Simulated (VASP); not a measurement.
# Cs (Im-3m) in VASP: single point with PBEsol

Aim: the single point of Cs with PBEsol.

Everything below comes from runs of VASP 6.6.1. Logs are shortened: lines on timing, memory, paths and dates and some standing lists are left out, and cuts for length are marked.

## (1) The cell of the first run

Symmetry: Im-3m, No. 229, cubic system. The conventional cell has a = 6.154 Å, b = 6.154 Å, c = 6.154 Å, α = 90.00°, β = 90.00°, γ = 90.00°.

## (2) Single point, PBEsol

The input, INCAR:

```
PREC = Accurate ; ENCUT = 500
EDIFF = 1E-6 ; ISMEAR = -1
SIGMA = 0.0816 ; LREAL = F
LASPH = T ; NELM = 120
ALGO = Normal ; ISIF = 2
LWAVE = F ; LCHARG = F
GGA = PS ; NBANDS = 16
GGA_COMPAT = F
```

The input, KPOINTS:

```
regular mesh
0
Gamma
  4 4 4
```

The input, POSCAR:

```
Cs
1.0
    6.1543120881      0.0000000000      0.0000000000
    0.0000000000      6.1543120881      0.0000000000
    0.0000000000      0.0000000000      6.1543120881
Cs
2
Direct
    0.0000000000      0.0000000000      0.0000000000
    0.5000000000      0.5000000000      0.5000000000
```

Potentials or basis: VASP PAW PBE potentials, release 64 (Cs_sv).

The run is started by

```console
cat potpaw_PBE.64/Cs_sv/POTCAR > POTCAR
mpirun -np 1 vasp_std > vasp.out
```

OUTCAR:

```text
PREC = Accurate
   ENCUT = 500
   EDIFF = 1E-6
   ISMEAR = -1
   LREAL = F
   LASPH = T
   NELM = 120
   ISIF = 2
   GGA = PS

 ion  position               nearest neighbor table
   1  0.000  0.000  0.000-
   2  0.500  0.500  0.500-

  LATTYP: Found a simple cubic cell.
 ALAT       =     6.1543120881

  Lattice vectors:

 A1 = (   6.1543120881,   0.0000000000,   0.0000000000)
 A2 = (   0.0000000000,   6.1543120881,   0.0000000000)
 A3 = (   0.0000000000,   0.0000000000,   6.1543120881)

Analysis of symmetry for initial positions (statically):
=====================================================================
 Subroutine PRICEL returns following result:

  LATTYP: Found a body centered cubic cell.
 ALAT       =     6.1543120881

  Lattice vectors:

 A1 = (   3.0771560441,   3.0771560441,  -3.0771560440)
 A2 = (  -3.0771560441,   3.0771560440,   3.0771560440)
 A3 = (   3.0771560441,  -3.0771560440,   3.0771560441)

   2 primitive cells build up your supercell.

 Routine SETGRP: Setting up the symmetry group for a
 simple cubic supercell.

 Subroutine GETGRP returns: Found 48 space group operations
 (whereof 48 operations were pure point group operations)
 out of a pool of 48 trial point group operations.

The static configuration has the point symmetry O_h .

Analysis of symmetry for dynamics (positions and initial velocities):
=====================================================================
 Subroutine PRICEL returns following result:

  LATTYP: Found a body centered cubic cell.
 ALAT       =     6.1543120881

  Lattice vectors:

 A1 = (   3.0771560441,   3.0771560441,  -3.0771560440)
 A2 = (  -3.0771560441,   3.0771560440,   3.0771560440)
 A3 = (   3.0771560441,  -3.0771560440,   3.0771560441)

   2 primitive cells build up your supercell.

 Routine SETGRP: Setting up the symmetry group for a
 simple cubic supercell.

 Subroutine GETGRP returns: Found 48 space group operations
 (whereof 48 operations were pure point group operations)
 out of a pool of 48 trial point group operations.

The dynamic configuration has the point symmetry O_h .

 Subroutine INISYM returns: Found 48 space group operations
 (whereof 48 operations are pure point group operations),
 and found     2 'primitive' translations

----------------------------------------------------------------------------------------

                                     Primitive cell

  volume of cell :     116.5490

  direct lattice vectors                    reciprocal lattice vectors
     3.077156044  3.077156044 -3.077156044     0.162487697  0.162487697  0.000000000
    -3.077156044  3.077156044  3.077156044    -0.000000000  0.162487697  0.162487697
     3.077156044 -3.077156044  3.077156044     0.162487697  0.000000000  0.162487697

  length of vectors
     5.329790611  5.329790611  5.329790611     0.229792305  0.229792305  0.229792305

  position of ions in fractional coordinates (direct lattice)
     0.000000000  0.000000000  0.000000000

  ion indices of the primitive-cell ions
   primitive index   ion index
                 1           1

----------------------------------------------------------------------------------------

 KPOINTS: regular mesh

Automatic generation of k-mesh.
 Grid dimensions read from file:
 generate k-points for:    4    4    4

 Generating k-lattice:

  Cartesian coordinates                     Fractional coordinates (reciprocal lattice)
     0.040621924  0.000000000  0.000000000     0.250000000  0.000000000  0.000000000
     0.000000000  0.040621924  0.000000000     0.000000000  0.250000000  0.000000000
     0.000000000  0.000000000  0.040621924     0.000000000  0.000000000  0.250000000

  Length of vectors
     0.040621924  0.040621924  0.040621924

  Shift w.r.t. Gamma in fractional coordinates (k-lattice)
     0.000000000  0.000000000  0.000000000

 Subroutine IBZKPT returns following result:
 ===========================================

 Found     10 irreducible k-points:

 Following reciprocal coordinates:
            Coordinates               Weight
  0.000000  0.000000  0.000000      1.000000
  0.250000  0.000000  0.000000      6.000000
  0.500000  0.000000  0.000000      3.000000
  0.250000  0.250000  0.000000     12.000000
  0.500000  0.250000  0.000000     12.000000
  0.500000  0.500000  0.000000      3.000000
  0.250000  0.250000  0.250000      8.000000
  0.500000  0.250000  0.250000     12.000000
  0.500000  0.500000  0.250000      6.000000
  0.500000  0.500000  0.500000      1.000000
   k-points           NKPTS =     10   k-points in BZ     NKDIM =     10   number of bands    NBANDS=     16
   number of dos      NEDOS =    301   number of ions     NIONS =      2
   total plane-waves  NPLWV = 110592
   dimension x,y,z NGX =    48 NGY =   48 NGZ =   48
   dimension x,y,z NGXF=    96 NGYF=   96 NGZF=   96
   ions per type =               2
   NGX,Y,Z   is equivalent  to a cutoff of  12.97, 12.97, 12.97 a.u.
   NGXF,Y,Z  is equivalent  to a cutoff of  25.93, 25.93, 25.93 a.u.
 SYSTEM =  unknown system
   PREC   = accura    normal or accurate (medium, high low for compatibility)
   ISTART =      0    job   : 0-new  1-cont  2-samecut
   ICHARG =      2    charge: 1-file 2-atom 10-const
   ISPIN  =      1    spin polarized calculation?
   LNONCOLLINEAR =      F non collinear calculations
   LSORBIT =      F    spin-orbit coupling
   LASPH  =      T    aspherical Exc in radial PAW
   ENCUT  =  500.0 eV  36.75 Ry    6.06 a.u.  11.22 11.22 11.22*2*pi/ulx,y,z
   NELM   =    120;   NELMIN=  2; NELMDL= -5     # of ELM steps
   EDIFF  = 0.1E-05   stopping-criterion for ELM
   LREAL  =      F    real-space projection
   EDIFFG = 0.1E-04   stopping-criterion for IOM
   NSW    =      0    number of steps for IOM
   IBRION =     -1    ionic relax: 0-MD 1-quasi-New 2-CG
   NFREE  =      0    steps in history (QN), initial steepest desc. (CG)
   ISIF   =      2    stress and relaxation
   ISYM   =      2    0-nonsym 1-usesym 2-fastsym
   POTIM  = 0.5000    time-step for ionic-motion
   TEBEG  =    0.0;   TEEND  =   0.0 temperature during run
   PSTRESS=    0.0 pullay stress
   NELECT =      18.0000    total number of electrons
   NUPDOWN=      -1.0000    fix difference up-down
   EMIN   =  10.00;   EMAX   =-10.00  energy-range for DOS
   EFERMI =   0.00;   METHOD = LEGACY
   ISMEAR =    -1;   SIGMA  =   0.08  broadening in eV -4-tet -1-fermi 0-gaus
   EFERMI_NEDOS =   21; number of points for ismear=-14 and -15
   IALGO  =     38    algorithm
   IMIX   =      4    mixing-type and parameters
     AMIX     =   0.40;   BMIX     =  1.00
     AMIX_MAG =   1.60;   BMIX_MAG =  1.00
  volume/ion in A,a.u.               =     116.55       786.51
  Fermi-wavevector in a.u.,A,eV,Ry     =   0.697139  1.317402  6.612473  0.486003
  Thomas-Fermi vector in A             =   1.780384
   LORBIT       =      0    0 simple, 1 ext, 2 COOP (PROOUT), +10 PAW based schemes
   GGA     = PS    functional components
   LHFCALC =     F    Hartree Fock is set to
   AEXX    =    0.0000 exact exchange contribution
   IVDW    =     0    specifies the selected vdW correction
   LEPSILON=     F    determine dielectric tensor
   LRPA    =     F    only Hartree local field effects (RPA)
 non-spin polarized calculation
  energy-cutoff  :      500.00
  volume of cell :      233.10
 maximum number of plane-waves:      5940
 NGX is ok and might be reduce to    48

 number of electron      18.0000005 magnetization

 Free energy of the ion-electron system (eV)
  ---------------------------------------------------
  ext. energy  EPLUGINS =         0.00000000
  ---------------------------------------------------
  free energy    TOTEN  =        -1.89290119 eV

  energy without entropy =       -1.82655445  energy(sigma->0) =       -1.85972782

 E-fermi :   0.2947     XC(G=0):  -5.4418

 val. band max:        0.1010715855   @ k =   0.5000   0.2500   0.0000
 cond. band min:       0.3594236993   @ k =   0.5000   0.2500   0.2500
 fundamental gap:      0.2583521138
 Fermi energy:         0.2947438842

 k-point     1 :       0.0000    0.0000    0.0000
  band No.  band energies     occupation
      1     -23.5132      2.00000
      2     -23.5020      2.00000
      3     -10.3292      2.00000
      4     -10.3292      2.00000
      5     -10.3292      2.00000
      6     -10.2348      2.00000
[... 8 lines left out ...]
     15       3.3102      0.00000
     16       3.3102      0.00000

 k-point     2 :       0.2500    0.0000    0.0000
  band No.  band energies     occupation
      1     -23.5114      2.00000
      2     -23.5035      2.00000
      3     -10.3262      2.00000
      4     -10.3147      2.00000
      5     -10.3147      2.00000
      6     -10.2599      2.00000
[... 8 lines left out ...]
     15       2.9013      0.00000
     16       2.9024      0.00000

 k-point     3 :       0.5000    0.0000    0.0000
  band No.  band energies     occupation
      1     -23.5073      2.00000
      2     -23.5073      2.00000
      3     -10.3041      2.00000
      4     -10.3041      2.00000
      5     -10.2807      2.00000
      6     -10.2807      2.00000
[... 8 lines left out ...]
     15       2.5751      0.00000
     16       2.5751      0.00000

 k-point     4 :       0.2500    0.2500    0.0000
  band No.  band energies     occupation
      1     -23.5101      2.00000
      2     -23.5045      2.00000
      3     -10.3481      2.00000
      4     -10.3042      2.00000
      5     -10.3021      2.00000
      6     -10.2828      2.00000
[... 8 lines left out ...]
     15       2.5174      0.00000
     16       3.5357      0.00000
[... 58 lines left out ...]
 k-point     8 :       0.5000    0.2500    0.2500
  band No.  band energies     occupation
      1     -23.5070      2.00000
      2     -23.5070      2.00000
      3     -10.3428      2.00000
      4     -10.3428      2.00000
      5     -10.2902      2.00000
      6     -10.2902      2.00000
[... 8 lines left out ...]
     15       3.5659      0.00000
     16       3.5666      0.00000

 k-point     9 :       0.5000    0.5000    0.2500
  band No.  band energies     occupation
      1     -23.5068      2.00000
      2     -23.5068      2.00000
      3     -10.3469      2.00000
      4     -10.3469      2.00000
      5     -10.2893      2.00000
      6     -10.2893      2.00000
[... 8 lines left out ...]
     15       3.4326      0.00000
     16       3.4326      0.00000

 k-point    10 :       0.5000    0.5000    0.5000
  band No.  band energies     occupation
      1     -23.5066      2.00000
      2     -23.5066      2.00000
      3     -10.2997      2.00000
      4     -10.2997      2.00000
      5     -10.2997      2.00000
      6     -10.2997      2.00000
[... 8 lines left out ...]
     15       2.6745      0.00000
     16       2.6745      0.00000

------------------------ aborting loop because EDIFF is reached ----------------------------------------

  FORCE on cell =-STRESS in cart. coord.  units (eV):
  Direction    XX          YY          ZZ          XY          YZ          ZX
  --------------------------------------------------------------------------------------
  -------------------------------------------------------------------------------------
  Total       -0.1848438     -0.1848438     -0.1848438      0.0000000     -0.0000000      0.0000000
  in kB       -1.2705068     -1.2705068     -1.2705068      0.0000000     -0.0000000      0.0000000
  external PRESSURE =      -1.2705068 kB  Pullay stress =       0.0000000 kB

 VOLUME and BASIS-vectors are now :
 -----------------------------------------------------------------------------
  energy-cutoff  :      500.00
  volume of cell :      233.10
      direct lattice vectors                 reciprocal lattice vectors
     6.154312088  0.000000000  0.000000000     0.162487697  0.000000000  0.000000000
     0.000000000  6.154312088  0.000000000     0.000000000  0.162487697  0.000000000
     0.000000000  0.000000000  6.154312088     0.000000000  0.000000000  0.162487697

 POSITION                                       TOTAL-FORCE (eV/Angst)
 -----------------------------------------------------------------------------------
      0.00000      0.00000      0.00000         0.000000      0.000000      0.000000
      3.07716      3.07716      3.07716        -0.000000     -0.000000     -0.000000
 -----------------------------------------------------------------------------------
    total drift:                                0.000000     -0.000000     -0.000000

  FREE ENERGIE OF THE ION-ELECTRON SYSTEM (eV)
  ---------------------------------------------------
  free  energy   TOTEN  =        -1.8929011919 eV

  energy  without entropy=       -1.8265544548  energy(sigma->0) =       -1.85972782
```

Run time: 33 s. Hardware: 1 thread of Intel Xeon (Emerald Rapids), shared host; peak memory 0.31 GiB.

What came out:

```yaml
Free_energy: -1.8929 eV
Pressure: -0.1 GPa
Band_gap_on_the_k_mesh: zero (bands 9 and 10 overlap by 1.44 eV)
```

Levels at points of the mesh, in eV from the Fermi level:
| k point | band 6 | band 7 | band 8 | band 9 | band 10 | band 11 | band 12 | band 13 |
| --- | --- | --- | --- | --- | --- | --- | --- | --- |
| (0.00, 0.00, 0.00) | -10.53 | -10.53 | -10.53 | -1.62 | 0.72 | 0.72 | 2.54 | 2.54 |
| (0.50, 0.00, 0.00) | -10.58 | -10.58 | -10.58 | -0.41 | -0.41 | 1.60 | 1.60 | 2.28 |
| (0.50, 0.50, 0.00) | -10.57 | -10.53 | -10.53 | 0.09 | 0.09 | 0.91 | 0.91 | 1.70 |
| (0.50, 0.50, 0.50) | -10.59 | -10.59 | -10.59 | 1.04 | 1.04 | 1.04 | 1.04 | 1.04 |

Caveat: the PAW data sets were made with another functional, which shifts forces and pressure a little; spin-orbit coupling is left out, which moves the levels of the heavy elements.

The gap in the log of VASP goes by the Fermi energy; the results here count the filled bands.